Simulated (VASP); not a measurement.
CdTe:

```xyz
2
Lattice="0.0000 3.0444 3.0444 3.0444 0.0000 3.0444 3.0444 3.0444 0.0000" Properties=species:S:1:pos:R:3 pbc="T T T"
Cd    0.0000    0.0000    0.0000
Te    3.0444    3.0444    3.0444
```

Base run:

* Program: VASP 6.6.1
* Functional: PBE
* Potentials or basis: VASP PAW PBE potentials, release 64 (Cd, Te)
* Cutoff: 500 eV
* k mesh: 8 × 8 × 8
* Occupations: fermi-dirac, width 0.02 eV
* Spin: no spin polarisation

Its results: band gap on the k mesh zero (bands 9 and 10 overlap by 1.32 eV); pressure 0.9 GPa.

Task: The run is repeated on the same cell with these changes: functional from PBE to r2SCAN; cutoff from 500 eV to 550 eV. What comes out?

Result: Band gap on the k mesh zero (bands 9 and 10 overlap by 1.01 eV); pressure 0.0 GPa.

Caveats: the structure was generated, so it needn't be the stable form of CdTe; spin-orbit coupling is left out, which moves the levels of the heavy elements; the PAW data sets were made with another functional, which shifts forces and pressure a little (at least some runs).

Wall-clock times with 2 atoms in the input: PBE single point, 16 s; r2SCAN single point, 99 s. They ran on one MPI rank of Intel Xeon Platinum 8259CL (Skylake/Cascade Lake). Launch command: `mpirun -np 1 vasp_std > vasp.out`. The times give a sense of scale, and aren't a controlled comparison. The hosts were shared with other jobs.
